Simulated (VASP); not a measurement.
Here is a VASP 6.6.1 calculation.

INCAR

```
SYSTEM = Pd
PREC = Accurate ; ENCUT = 520
EDIFF = 1E-6 ; ISMEAR = -1
SIGMA = 0.1 ; LREAL = .False.
LASPH = .True. ; NELM = 80
ALGO = Normal ; ISIF = 2
LWAVE = .False. ; LCHARG = .False.
GGA = RP ; NBANDS = 22
```

File KPOINTS:

```
regular mesh
0
Gamma
  8 8 12
  0 0 0
```

Contents of POSCAR:

```
Pd
1.0
    4.5483918788      0.0000000000      0.0000000000
   -2.2741959394      3.9390229134      0.0000000000
    0.0000000000      0.0000000000      2.7068388309
Pd
3
Direct
    0.0000000000      0.0000000000      1.0000000000
    0.3333333333      0.6666666667      0.5000000000
    0.6666666667      0.3333333333      0.5000000000
```

Potentials or basis: VASP PAW PBE potentials, release 64 (Pd).

The run is started by

```sh
$ cat potpaw_PBE.64/Pd/POTCAR > POTCAR
$ mpirun -np 1 vasp_std > vasp.out
```

Q: Predict the pressure.

A: -0.3 GPa.

Q: Estimate the band gap on the k mesh.

A: Zero (bands 15 and 16 overlap by 0.85 eV).

Caveat: the PAW data sets were made with another functional, which shifts forces and pressure a little.

The RPBE single point behind this (3 atoms in its input) needed 22 s of wall time on one MPI rank of Intel Xeon 6975P-C (Granite Rapids). The host was shared, so the time is rough.
